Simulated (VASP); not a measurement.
Set up this calculation in VASP 6.6.1, as the native input.

```
Task                   : single point
Functional             : revPBE
Potentials or basis    : VASP PAW PBE potentials, release 64 (Pt)
Cutoff                 : 520 eV
k mesh                 : 22 × 22 × 22
Occupations            : fermi-dirac, width 0.05 eV
Spin                   : collinear spin
Starting moments       : [1.0] μB
Dipole correction      : no
Further INCAR settings : ALGO = Normal; EDIFF = 1e-07; NBANDS = 15
```

The structure of Pt lies in POSCAR:

```
Pt
1.0
    0.0000000000      1.9381971344      1.9381971344
    1.9381971344      0.0000000000      1.9381971344
    1.9381971344      1.9381971344      0.0000000000
Pt
1
Direct
    0.0000000000      0.0000000000      0.0000000000
```

The input as run:

INCAR

```
  ALGO = Normal
  EDIFF = 1E-7
  ENCUT = 520
  GGA = RE
  ISIF = 2
  ISMEAR = -1
  ISPIN = 2
  LASPH = True
  LCHARG = True
  LELF = True
  LMAXMIX = 4
  LORBIT = 11
  LREAL = False
  LVHAR = True
  LWAVE = False
  MAGMOM = 1
  NBANDS = 15
  NELM = 150
  PREC = Accurate
  SIGMA = 0.05
```

KPOINTS

```
k-points
0
Gamma
  22 22 22
```

Potentials or basis: VASP PAW PBE potentials, release 64 (Pt).

Launch:

```bash
$ cat potpaw_PBE.64/Pt/POTCAR > POTCAR
$ mpirun -np 1 vasp_std > vasp.out
```

It gave:

```json
{
 "Pressure": "24.1 GPa",
 "Band gap on the k mesh": "zero (filled and empty bands overlap)",
 "Net moment": "0.00 μB per cell",
 "Valence electrons inside the program's atomic spheres": "Pt 9.40"
}
```

Caveat: the cell stands under pressure; the PAW data sets were made with another functional, which shifts forces and pressure a little; spin-orbit coupling is left out, which moves the levels of the heavy elements.

It took 54 s on 1 thread of Intel(R) Xeon(R) 6975P-C (Granite Rapids) (shared host), peak memory 0.21 GiB.
